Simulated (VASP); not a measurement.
Input of a VASP 6.6.1 run:

INCAR

```
ALGO = Normal ; EDIFF = 1E-6
EDIFFG = -0.01 ; ENCUT = 600
GGA = PE ; IBRION = 2
ISIF = 3 ; ISMEAR = 0
LASPH = T ; LCHARG = F
LREAL = F ; LWAVE = F
NELM = 60 ; NSW = 100
PREC = Accurate ; SIGMA = 0.1
```

Contents of KPOINTS:

```
k-points
0
Gamma
  14 14 14
```

File POSCAR:

```
BAs
1.0
    0.0000000000      3.0064140754      3.0064140754
    3.0064140754      0.0000000000      3.0064140754
    3.0064140754      3.0064140754      0.0000000000
B As
2 2
Direct
    0.0000000000      0.0000000000      0.0000000000
    0.2500000000      0.2500000000      0.2500000000
    0.5000000000      0.5000000000      0.5000000000
    0.7500000000      0.7500000000      0.7500000000
```

Potentials or basis: VASP PAW PBE potentials, release 64 (B, As).

Run with:

```console
$ cat potpaw_PBE.64/B/POTCAR potpaw_PBE.64/As/POTCAR > POTCAR
$ mpirun -np 1 vasp_std > vasp.out
```

(1) Predict the relaxed volume.

(2) Predict the relaxed cell.

(3) Estimate the space group after relaxing (to 0.1 Å).

## Answers

(1) 13.50 Å³/atom.

(2) a = 4.243 Å, b = 4.243 Å, c = 4.243 Å, α = 60.00°, β = 60.00°, γ = 60.00°.

(3) Fd-3m (No. 227).

Caveat: the highest band is partly filled, so the run has too few bands.

The PBE cell relaxation behind this (4 atoms in its input) needed 76 s of wall time on one MPI rank of AMD EPYC 9R45 (Zen 5). The host was shared, so the time is rough.
